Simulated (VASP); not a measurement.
# TiO (P-6m2) in VASP: notebook, part 2 of 2

VASP 6.6.1. Earlier steps stand in the parts before.

### 3 Single point, PBEsol

Input file INCAR:

```
SYSTEM = TiO
PREC = Accurate ; ENCUT = 520
EDIFF = 1E-6 ; ISMEAR = 0
SIGMA = 0.1 ; LREAL = .FALSE.
LASPH = .TRUE. ; NELM = 60
ALGO = Normal ; ISIF = 2
LWAVE = .FALSE. ; LCHARG = .FALSE.
GGA = PS ; NBANDS = 16
```

Input file KPOINTS:

```
Automatic mesh
0
G
  1 1 1
  0 0 0
```

Input file POSCAR:

```
TiO
1.0
    3.0309987015      0.0000000000      0.0000000000
   -1.5154993507      2.6249218743      0.0000000000
    0.0000000000      0.0000000000      3.2377000000
Ti O
1 1
Direct
    0.6666666667      0.3333333333      0.0000000000
    0.0000000000      0.0000000000      0.5000000000
```

Potentials or basis: VASP PAW PBE potentials, release 64 (Ti_sv, O).

On the command line:

```sh
> cat potpaw_PBE.64/Ti_sv/POTCAR potpaw_PBE.64/O/POTCAR > POTCAR
> mpirun -np 1 vasp_gam > vasp.out
```

OUTCAR:

```text
SYSTEM = TiO
   PREC = Accurate
   ENCUT = 520
   EDIFF = 1E-6
   ISMEAR = 0
   LREAL = .FALSE.
   LASPH = .TRUE.
   NELM = 60
   ISIF = 2
   GGA = PS

 ion  position               nearest neighbor table
   1  0.667  0.333  0.000-   2 2.38   2 2.38   2 2.38   2 2.38   2 2.38   2 2.38
   2  0.000  0.000  0.500-   1 2.38   1 2.38   1 2.38   1 2.38   1 2.38   1 2.38

  LATTYP: Found a hexagonal cell.
 ALAT       =     3.0309987015
 C/A-ratio  =     1.0681957727

  Lattice vectors:

 A1 = (   3.0309987015,   0.0000000000,   0.0000000000)
 A2 = (  -1.5154993507,   2.6249218743,   0.0000000000)
 A3 = (   0.0000000000,   0.0000000000,   3.2377000000)

Analysis of symmetry for initial positions (statically):
=====================================================================
 Subroutine PRICEL returns:
 Original cell was already a primitive cell.

 Routine SETGRP: Setting up the symmetry group for a
 hexagonal supercell.

 Subroutine GETGRP returns: Found 12 space group operations
 (whereof 12 operations were pure point group operations)
 out of a pool of 24 trial point group operations.

The static configuration has the point symmetry D_3h.

Analysis of symmetry for dynamics (positions and initial velocities):
=====================================================================
 Subroutine PRICEL returns:
 Original cell was already a primitive cell.

 Routine SETGRP: Setting up the symmetry group for a
 hexagonal supercell.

 Subroutine GETGRP returns: Found 12 space group operations
 (whereof 12 operations were pure point group operations)
 out of a pool of 24 trial point group operations.

The dynamic configuration has the point symmetry D_3h.

 Subroutine INISYM returns: Found 12 space group operations
 (whereof 12 operations are pure point group operations),
 and found     1 'primitive' translations

----------------------------------------------------------------------------------------

[... 85 lines left out ...]
   IALGO  =     38    algorithm
   IMIX   =      4    mixing-type and parameters
     AMIX     =   0.40;   BMIX     =  1.00
     AMIX_MAG =   1.60;   BMIX_MAG =  1.00
  volume/ion in A,a.u.               =      12.88        86.92
  Fermi-wavevector in a.u.,A,eV,Ry     =   1.452734  2.745269 28.714224  2.110436
  Thomas-Fermi vector in A             =   2.570082
   LORBIT       =      0    0 simple, 1 ext, 2 COOP (PROOUT), +10 PAW based schemes
   GGA     = PS    functional components
   LHFCALC =     F    Hartree Fock is set to
   AEXX    =    0.0000 exact exchange contribution
   IVDW    =     0    specifies the selected vdW correction
   LEPSILON=     F    determine dielectric tensor
   LRPA    =     F    only Hartree local field effects (RPA)
 non-spin polarized calculation
 Gauss-broadening in eV      SIGMA  =   0.10
  energy-cutoff  :      520.00
  volume of cell :       25.76
 maximum number of plane-waves:       361
 NGX is ok and might be reduce to    24
   NGX = 11   NGY = 11   NGZ = 13

 number of electron      18.0000003 magnetization

 Free energy of the ion-electron system (eV)
  ---------------------------------------------------
  ext. energy  EPLUGINS =         0.00000000
  ---------------------------------------------------
  free energy    TOTEN  =       -13.54134151 eV

  energy without entropy =      -13.54134151  energy(sigma->0) =      -13.54134151

 E-fermi :   5.9528     XC(G=0): -11.2431

 val. band max:        5.4460553990   @ k =   0.0000   0.0000   0.0000
 cond. band min:       8.1876277783   @ k =   0.0000   0.0000   0.0000
 fundamental gap:      2.7415723793
 Fermi energy:         5.9527770146

 k-point     1 :       0.0000    0.0000    0.0000
  band No.  band energies     occupation
      1     -50.4547      2.00000
      2     -26.6738      2.00000
      3     -26.6738      2.00000
      4     -26.4634      2.00000
      5     -11.3085      2.00000
      6       4.1745      2.00000
[... 8 lines left out ...]
     15      20.3033      0.00000
     16      21.9438      0.00000

------------------------ aborting loop because EDIFF is reached ----------------------------------------

  FORCE on cell =-STRESS in cart. coord.  units (eV):
  Direction    XX          YY          ZZ          XY          YZ          ZX
  --------------------------------------------------------------------------------------
  -------------------------------------------------------------------------------------
  Total       -1.0841639     -1.0841639     -3.7064400     -0.0000000      0.0000000      0.0000000
  in kB      -67.4321131    -67.4321131   -230.5307294     -0.0000000      0.0000000      0.0000000
  external PRESSURE =    -121.7983186 kB  Pullay stress =       0.0000000 kB

 VOLUME and BASIS-vectors are now :
 -----------------------------------------------------------------------------
  energy-cutoff  :      520.00
  volume of cell :       25.76
      direct lattice vectors                 reciprocal lattice vectors
     3.030998702  0.000000000  0.000000000     0.329924259  0.190481860  0.000000000
    -1.515499351  2.624921874  0.000000000     0.000000000  0.380963719  0.000000000
     0.000000000  0.000000000  3.237700000     0.000000000  0.000000000  0.308861229

 POSITION                                       TOTAL-FORCE (eV/Angst)
 -----------------------------------------------------------------------------------
      1.51550      0.87497      0.00000         0.000000     -0.000000      0.000000
      0.00000      0.00000      1.61885        -0.000000      0.000000      0.000000
 -----------------------------------------------------------------------------------
    total drift:                               -0.000000      0.000000      0.000000

  FREE ENERGIE OF THE ION-ELECTRON SYSTEM (eV)
  ---------------------------------------------------
  free  energy   TOTEN  =       -13.5413415052 eV

  energy  without entropy=      -13.5413415052  energy(sigma->0) =      -13.54134151
```

It took 2 s on 1 thread of Intel Xeon 6975P-C (Granite Rapids), shared host; peak memory 0.13 GiB.

What came out:

- Free energy: -13.5413 eV
- Pressure: -12.2 GPa
- Band gap on the k mesh: 2.74 eV

Caveat: the k points lie up to 2.39 Å⁻¹ apart; the PAW data sets were made with another functional, which shifts forces and pressure a little. A k mesh can miss the band edges.

### 4 Single point, PBEsol

Input file INCAR:

```
SYSTEM = TiO
ALGO     = Normal         ! electronic algorithm
EDIFF    = 1E-6           ! SCF threshold, eV
ENCUT    = 520            ! plane-wave cutoff, eV
GGA      = PS             ! functional
ISIF     = 2              ! what is computed and relaxed
ISMEAR   = 0              ! smearing method
LASPH    = .TRUE.         ! aspherical terms in the spheres
LCHARG   = .FALSE.        ! write CHGCAR
LREAL    = .FALSE.        ! projectors in reciprocal space
LWAVE    = .FALSE.        ! write WAVECAR
NBANDS   = 16             ! bands
NELM     = 60             ! most SCF steps
PREC     = Accurate       ! precision mode
SIGMA    = 0.1            ! smearing width, eV
```

Input file KPOINTS:

```
k-points
0
G
  3 3 2
  0 0 0
```

POSCAR is that of step 3.

On the command line:

```sh
> cat potpaw_PBE.64/Ti_sv/POTCAR potpaw_PBE.64/O/POTCAR > POTCAR
> mpirun -np 1 vasp_std > vasp.out
```

Run time: 2.5 s. Hardware: 1 thread of Intel Xeon 6975P-C (Granite Rapids), shared host; peak memory 0.13 GiB.

It converged, with:

```
Free energy            : -17.4544 eV
Pressure               : -40.0 GPa
Band gap on the k mesh : 0.07 eV, direct
```

Stress tensor (GPa, compression positive):
```
-33.11   0.00   0.00
  0.00 -33.11   0.00
  0.00   0.00 -53.69
```

Levels at points of the mesh, in eV from the valence-band top:
```tsv
k point	band 7	band 8	band 9	band 10	band 11	band 12
(0.00, 0.00, 0.00)	-3.80	-3.80	-2.43	0.50	1.00	1.00
(0.00, 0.00, 0.50)	-3.57	-3.57	0.00	0.07	0.07	1.47
```

Caveat: the k points lie up to 0.97 Å⁻¹ apart; the PAW data sets were made with another functional, which shifts forces and pressure a little. A k mesh can miss the band edges.

### 5 Single point, PBEsol

Input file INCAR:

```
SYSTEM = TiO
PREC = Accurate
ENCUT = 520
EDIFF = 1E-6
ISMEAR = 0
SIGMA = 0.1
LREAL = .FALSE.
LASPH = .TRUE.
NELM = 80
ALGO = Normal
ISIF = 2
LWAVE = .FALSE.
LCHARG = .FALSE.
GGA = PS
NBANDS = 16
```

Input file KPOINTS:

```
Automatic mesh
0
G
  3 3 4
  0 0 0
```

POSCAR is that of step 4.

On the command line:

```sh
> cat potpaw_PBE.64/Ti_sv/POTCAR potpaw_PBE.64/O/POTCAR > POTCAR
> mpirun -np 1 vasp_std > vasp.out
```

Wall time 2.8 s (1 thread of Intel Xeon 6975P-C (Granite Rapids), shared host); peak memory 0.13 GiB.

It converged, with:

| Property | Result |
| --- | --- |
| Free energy | -17.5009 eV |
| Pressure | -40.1 GPa |
| Band gap on the k mesh | 0.05 eV, direct |

Stress tensor (GPa, compression positive):
```
-34.11   0.00   0.00
  0.00 -34.11   0.00
  0.00   0.00 -52.11
```

Levels at points of the mesh, in eV from the valence-band top:
| k point | band 7 | band 8 | band 9 | band 10 | band 11 | band 12 |
| --- | --- | --- | --- | --- | --- | --- |
| (0.00, 0.00, 0.00) | -3.85 | -3.85 | -2.43 | 0.48 | 0.97 | 0.97 |
| (0.00, 0.00, 0.50) | -3.62 | -3.62 | 0.00 | 0.05 | 0.05 | 1.47 |

Caveat: the k points lie up to 0.80 Å⁻¹ apart; the PAW data sets were made with another functional, which shifts forces and pressure a little.

### 6 Single point, PBEsol

Input file INCAR:

```
PREC = Accurate ; ENCUT = 520
EDIFF = 1E-6 ; ISMEAR = 0
SIGMA = 0.1 ; LREAL = False
LASPH = True ; NELM = 80
ALGO = Normal ; ISIF = 2
LWAVE = False ; LCHARG = False
GGA = PS ; NBANDS = 16
```

Input file KPOINTS:

```
regular mesh
0
Gamma
  6 6 4
```

POSCAR is that of step 5.

Potentials or basis: VASP PAW PBE potentials, release 64 (Ti_sv, O).

On the command line:

```sh
> cat potpaw_PBE.64/Ti_sv/POTCAR potpaw_PBE.64/O/POTCAR > POTCAR
> mpirun -np 1 vasp_std > vasp.out
```

OUTCAR:

```text
PREC = Accurate
   ENCUT = 520
   EDIFF = 1E-6
   ISMEAR = 0
   LREAL = False
   LASPH = True
   NELM = 80
   ISIF = 2
   GGA = PS

 ion  position               nearest neighbor table
   1  0.667  0.333  0.000-   2 2.38   2 2.38   2 2.38   2 2.38   2 2.38   2 2.38
   2  0.000  0.000  0.500-   1 2.38   1 2.38   1 2.38   1 2.38   1 2.38   1 2.38

  LATTYP: Found a hexagonal cell.
 ALAT       =     3.0309987015
 C/A-ratio  =     1.0681957727

  Lattice vectors:

 A1 = (   3.0309987015,   0.0000000000,   0.0000000000)
 A2 = (  -1.5154993507,   2.6249218743,   0.0000000000)
 A3 = (   0.0000000000,   0.0000000000,   3.2377000000)

Analysis of symmetry for initial positions (statically):
=====================================================================
 Subroutine PRICEL returns:
 Original cell was already a primitive cell.

 Routine SETGRP: Setting up the symmetry group for a
 hexagonal supercell.

 Subroutine GETGRP returns: Found 12 space group operations
 (whereof 12 operations were pure point group operations)
 out of a pool of 24 trial point group operations.

The static configuration has the point symmetry D_3h.

Analysis of symmetry for dynamics (positions and initial velocities):
=====================================================================
 Subroutine PRICEL returns:
 Original cell was already a primitive cell.

 Routine SETGRP: Setting up the symmetry group for a
 hexagonal supercell.

 Subroutine GETGRP returns: Found 12 space group operations
 (whereof 12 operations were pure point group operations)
 out of a pool of 24 trial point group operations.

The dynamic configuration has the point symmetry D_3h.

 Subroutine INISYM returns: Found 12 space group operations
 (whereof 12 operations are pure point group operations),
 and found     1 'primitive' translations

[... 106 lines left out ...]
   EFERMI_NEDOS =   21; number of points for ismear=-14 and -15
   IALGO  =     38    algorithm
   IMIX   =      4    mixing-type and parameters
     AMIX     =   0.40;   BMIX     =  1.00
     AMIX_MAG =   1.60;   BMIX_MAG =  1.00
  volume/ion in A,a.u.               =      12.88        86.92
  Fermi-wavevector in a.u.,A,eV,Ry     =   1.452734  2.745269 28.714224  2.110436
  Thomas-Fermi vector in A             =   2.570082
   LORBIT       =      0    0 simple, 1 ext, 2 COOP (PROOUT), +10 PAW based schemes
   GGA     = PS    functional components
   LHFCALC =     F    Hartree Fock is set to
   AEXX    =    0.0000 exact exchange contribution
   IVDW    =     0    specifies the selected vdW correction
   LEPSILON=     F    determine dielectric tensor
   LRPA    =     F    only Hartree local field effects (RPA)
 non-spin polarized calculation
 Gauss-broadening in eV      SIGMA  =   0.10
  energy-cutoff  :      520.00
  volume of cell :       25.76
 maximum number of plane-waves:       721
 NGX is ok and might be reduce to    24
   NGX = 11   NGY = 11   NGZ = 13

 number of electron      18.0000004 magnetization

 Free energy of the ion-electron system (eV)
  ---------------------------------------------------
  ext. energy  EPLUGINS =         0.00000000
  ---------------------------------------------------
  free energy    TOTEN  =       -17.55194413 eV

  energy without entropy =      -17.55017982  energy(sigma->0) =      -17.55106198

 E-fermi :   7.4913     XC(G=0): -11.5489

 val. band max:        7.4055932631   @ k =   0.3333   0.3333   0.0000
 cond. band min:       7.4996808527   @ k =   0.0000   0.0000   0.5000
 fundamental gap:      0.0940875896
 Fermi energy:         7.4912808395

 k-point     1 :       0.0000    0.0000    0.0000
  band No.  band energies     occupation
      1     -50.3504      2.00000
      2     -26.7527      2.00000
      3     -26.4161      2.00000
      4     -26.4161      2.00000
      5     -12.1320      2.00000
      6       2.9836      2.00000
[... 376 lines left out ...]
      3     -26.6475      2.00000
      4     -26.6347      2.00000
      5     -11.2933      2.00000
      6       1.2962      2.00000
[... 8 lines left out ...]
     15      16.2252      0.00000
     16      18.0929      0.00000

------------------------ aborting loop because EDIFF is reached ----------------------------------------

  FORCE on cell =-STRESS in cart. coord.  units (eV):
  Direction    XX          YY          ZZ          XY          YZ          ZX
  --------------------------------------------------------------------------------------
  -------------------------------------------------------------------------------------
  Total       -5.4148334     -5.4148334     -8.5777616     -0.0000000     -0.0000000      0.0000000
  in kB     -336.7882595   -336.7882594   -533.5139937     -0.0000000     -0.0000000      0.0000000
  external PRESSURE =    -402.3635042 kB  Pullay stress =       0.0000000 kB

 VOLUME and BASIS-vectors are now :
 -----------------------------------------------------------------------------
  energy-cutoff  :      520.00
  volume of cell :       25.76
      direct lattice vectors                 reciprocal lattice vectors
     3.030998702  0.000000000  0.000000000     0.329924259  0.190481860  0.000000000
    -1.515499351  2.624921874  0.000000000     0.000000000  0.380963719  0.000000000
     0.000000000  0.000000000  3.237700000     0.000000000  0.000000000  0.308861229

 POSITION                                       TOTAL-FORCE (eV/Angst)
 -----------------------------------------------------------------------------------
      1.51550      0.87497      0.00000        -0.000000      0.000000      0.000000
      0.00000      0.00000      1.61885         0.000000      0.000000      0.000000
 -----------------------------------------------------------------------------------
    total drift:                               -0.000000      0.000000      0.000000

  FREE ENERGIE OF THE ION-ELECTRON SYSTEM (eV)
  ---------------------------------------------------
  free  energy   TOTEN  =       -17.5519441333 eV

  energy  without entropy=      -17.5501798244  energy(sigma->0) =      -17.55106198
```

OSZICAR:

```text
N       E                     dE             d eps       ncg     rms          rms(c)
DAV:   1     0.167736200593E+03    0.16774E+03   -0.96152E+03   672   0.135E+03
DAV:   2    -0.627097894874E+01   -0.17401E+03   -0.16569E+03   736   0.370E+02
DAV:   3    -0.207935199535E+02   -0.14523E+02   -0.14439E+02  1168   0.100E+02
DAV:   4    -0.210989948170E+02   -0.30547E+00   -0.30539E+00   760   0.130E+01
DAV:   5    -0.211062961252E+02   -0.73013E-02   -0.73012E-02   848   0.172E+00    0.119E+01
DAV:   6    -0.181325131638E+02    0.29738E+01   -0.16020E+01   896   0.412E+01    0.675E+00
DAV:   7    -0.176225914928E+02    0.50992E+00   -0.17414E+00   912   0.154E+01    0.231E+00
DAV:   8    -0.175667703624E+02    0.55821E-01   -0.47051E-01   800   0.699E+00    0.104E+00
DAV:   9    -0.175553476997E+02    0.11423E-01   -0.11762E-01   760   0.416E+00    0.525E-01
DAV:  10    -0.175522775857E+02    0.30701E-02   -0.14743E-02  1048   0.132E+00    0.139E-01
DAV:  11    -0.175519647617E+02    0.31282E-03   -0.12562E-03   824   0.403E-01    0.482E-02
DAV:  12    -0.175519474268E+02    0.17335E-04   -0.65423E-05   776   0.815E-02    0.196E-02
DAV:  13    -0.175519437719E+02    0.36549E-05   -0.15402E-05   832   0.261E-02    0.592E-03
DAV:  14    -0.175519441333E+02   -0.36132E-06   -0.12709E-06   560   0.130E-02
   1 F= -.17551944E+02 E0= -.17551062E+02  d E =-.176431E-02
```

stdout:

```text
POSCAR found type information on POSCAR TiO
 POSCAR found :  2 types and       2 ions
 scaLAPACK will be used
 -----------------------------------------------------------------------------
|                                                                             |
|                                                                             |
|     You enforced a specific xc type in the INCAR file but a different       |
|     I HOPE YOU KNOW WHAT YOU ARE DOING!                                     |
|                                                                             |
 -----------------------------------------------------------------------------

 LDA part: xc-table for (Slater+PW92), standard interpolation
 POSCAR, INCAR and KPOINTS ok, starting setup
 FFT: planning ... GRIDC
 FFT: planning ... GRID_SOFT
 FFT: planning ... GRID
 WAVECAR not read
 entering main loop
```

Wall time 3.8 s (1 thread of Intel Xeon 6975P-C (Granite Rapids), shared host); peak memory 0.13 GiB.

Results:

| Property | Result |
| --- | --- |
| Free energy | -17.5519 eV |
| Pressure | -40.2 GPa |

Caveat: the k points lie up to 0.49 Å⁻¹ apart; the PAW data sets were made with another functional, which shifts forces and pressure a little; semilocal functionals often make such compounds metallic where correlation or magnetic order opens a gap, which also shifts bond lengths.

### 7 The runs side by side

| k mesh | gap on the mesh (eV) | pressure (GPa) |
| --- | --- | --- |
| 18 × 18 × 14 | - | -40.3 |
| 1 × 1 × 1 | 2.74 | -12.2 |
| 3 × 3 × 2 | 0.07 | -40.0 |
| 3 × 3 × 4 | 0.05 | -40.1 |
| 6 × 6 × 4 | - | -40.2 |

Alike in all rows: task single point; level PBEsol; potentials or basis VASP PAW PBE potentials, release 64 (Ti_sv, O); no spin polarisation; cell as given; cutoff (eV) 520; smearing gaussian 0.1 eV.

Caveats: some runs use coarse meshes; the PAW data sets were made with another functional, which shifts forces and pressure a little; semilocal functionals often make such compounds metallic where correlation or magnetic order opens a gap, which also shifts bond lengths (some runs).

Total energies depend on the potentials used, so only differences within one code and one set of settings carry meaning.
